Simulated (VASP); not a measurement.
Here is a VASP 6.6.1 calculation.

INCAR

```
  PREC = Accurate
  ENCUT = 500
  EDIFF = 1E-6
  ISMEAR = 0
  SIGMA = 0.1
  LREAL = F
  LASPH = T
  NELM = 120
  ALGO = Normal
  ISIF = 2
  LWAVE = F
  LCHARG = T
  GGA = PE
  LELF = T
  LVHAR = T
  NBANDS = 16
  GGA_COMPAT = F
```

File KPOINTS:

```
regular mesh
0
Gamma
  10 10 10
```

POSCAR

```
InAs
1.0
    0.0262505277      3.0885779095      3.0623273818
    3.0885779095      0.0262505277      3.0623273818
    3.1148284372      3.1148284372      0.0000000000
In As
1 1
Direct
    0.0014174965      0.0014174965     -0.0014174965
    0.2485825035      0.2485825035      0.2514174965
```

Potentials or basis: VASP PAW PBE potentials, release 64 (In_d, As).

Launch:

```bash
$ cat potpaw_PBE.64/In_d/POTCAR potpaw_PBE.64/As/POTCAR > POTCAR
$ mpirun -np 1 vasp_std > vasp.out
```

Task: Predict the pressure.

Result: 0.7 GPa.

Task: What does it give for the band gap on the k mesh?

Result: 0.01 eV.

Stress tensor (GPa, compression positive):
```
 0.62 -0.56  0.00
-0.56  0.62  0.00
 0.00  0.00  0.89
```

Caveat: the cell differs from its parent crystal (strained cell); the smearing spreads over this small gap; semilocal functionals underestimate gaps, and a narrow one can read as zero; spin-orbit coupling is left out, which moves the levels of the heavy elements.

Cost: the PBE single point behind this (2 atoms in its input) took 2.8 min on one MPI rank of Intel Xeon 8259CL. The host was shared, so the time is rough.
